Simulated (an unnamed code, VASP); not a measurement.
**AlP in VASP and in the unnamed code**

The input INCAR:

```
SYSTEM = AlP
PREC = Accurate
ENCUT = 400
EDIFF = 1E-6
ISMEAR = 0
SIGMA = 0.02
LREAL = .False.
LASPH = .True.
NELM = 120
ALGO = Normal
ISIF = 2
LWAVE = .False.
LCHARG = .False.
LDIPOL = .True.
IDIPOL = 3
DIPOL = 0.5 0.5 0.500
NBANDS = 11
GGA_COMPAT = .False.
NELMDL = -8
```

KPOINTS

```
Automatic mesh
0
Gamma
  9 9 1
  0 0 0
```

Contents of POSCAR:

```
AlP
1.0
    3.7140000000      0.0000000000      0.0000000000
   -1.8570000000      3.2164183497      0.0000000000
    0.0000000000      0.0000000000     28.0000000000
Al P
1 1
Direct
    0.3333333333      0.6666666667      0.5178571429
    0.6666666667      0.3333333333      0.4821428571
```

Input for the unnamed code:

```yaml
crystal:
  lattice:
    - [3.714, 0.0, 0.0]
    - [-1.857, 3.2164183497, 0.0]
    - [0.0, 0.0, 28.0]
  atoms:
    - { symbol: Al, position: [0.3333333333, 0.6666666667, 0.5178571429] }
    - { symbol: P, position: [0.6666666667, 0.3333333333, 0.4821428571] }
  periodic: [true, true, false]
basis:
  ecutwfc: 420
kpoints:
  mp_grid: { grid: [9, 9, 1] }
hamiltonian:
  xc: lda
  pseudopotentials: { kind: paw, paw: { folder: soft_1 } }
scf:
  occupations: { method: gaussian, width: 0.02 }
output:
  forces: true
  stress: true
  eigenvalues: true
```

Alike in both runs: task single point; functional LDA; k mesh 9 × 9 × 1; occupations gaussian, width 0.02 eV; no spin polarisation.

|  | VASP | unnamed code |
| --- | --- | --- |
| version | VASP 6.6.1 | unnamed code |
| potentials or method | VASP PAW LDA potentials, release 64 (Al, P) | scalar-relativistic, plane waves, PAW |
| plane-wave cutoff (eV) | 400 | 420 |
| valence electrons in the cell | 8 | 8 |

VASP gave:

* gap on the k mesh at the Fermi level (eV): 0.53
* least direct gap on the mesh (eV): 0.53
* rms of the force components (eV/Å): 1.325

Problem. Estimate the unnamed code's values.

Solution. gap on the k mesh at the Fermi level (eV): 0.54; least direct gap on the mesh (eV): 0.54; rms of the force components (eV/Å): 1.324.

The unnamed code warns that its potentials were made for another functional, while VASP's fit it. LDA's correlation is that of Perdew and Zunger in VASP and of Perdew and Wang (1992) in the unnamed code. Atom by atom the forces differ by 0.002 eV/Å (rms over components).

Time and hardware:

- unnamed code: 1.8 s of wall time on 1 thread of an AMD EPYC 9R45 (Zen 5), started by `dft run input.yaml --threads 1 --pin off --max-ram 3072MiB --backend cpu --events-out ev --progress --plain --runs-dir out`.

Each run was timed once on a host shared with other jobs, which can slow it. A time includes anything else that the run computed. The unnamed code was a development build.
